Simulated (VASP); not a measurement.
Input of a VASP 6.6.1 run:

Contents of INCAR:

```
  PREC = Accurate
  ENCUT = 520
  EDIFF = 1E-7
  ISMEAR = 0
  SIGMA = 0.1
  LREAL = F
  LASPH = T
  NELM = 60
  ALGO = Normal
  ISIF = 2
  LWAVE = F
  LCHARG = F
  GGA = PE
  IVDW = 12
  NBANDS = 26
```

The input KPOINTS:

```
regular mesh
0
Gamma
  4 4 2
```

The input POSCAR:

```
NaI4
1.0
    4.7807275348      0.0000000000      0.0000000000
    0.0000000000      4.7807275348      0.0000000000
    0.0000000000      0.0000000000      8.6193056039
Na I
1 4
Direct
    0.5000000000      0.5000000000      0.0000000000
    0.0000000000      0.5000000000      0.7408030445
    0.5000000000      0.0000000000      0.7408030445
    0.0000000000      0.5000000000      0.2591969555
    0.5000000000      0.0000000000      0.2591969555
```

Potentials or basis: VASP PAW PBE potentials, release 64 (Na_pv, I).

The run is started by

```console
$ cat potpaw_PBE.64/Na_pv/POTCAR potpaw_PBE.64/I/POTCAR > POTCAR
$ mpirun -np 1 vasp_std > vasp.out
```

(1) What does it give for the pressure?

(2) What does it give for the band gap on the k mesh?

(3) Predict the dispersion energy per atom.

Answers

(1) 0.1 GPa.

(2) zero (an odd number of electrons rules out a gap without spin polarisation).

(3) -0.271 eV.

Caveat: the k points lie up to 0.36 Å⁻¹ apart, too coarse for converged energies and pressures of a metal; spin-orbit coupling is left out, which moves the levels of the heavy elements; an odd number of electrons without spin polarisation forces a metal; a magnetic or distorted state may lie lower.

Run time: the PBE+D3(BJ) single point behind this (5 atoms in its input) took 2 min (wall time) on one MPI rank of Intel Xeon 8259CL. The host was shared, so the time is rough.
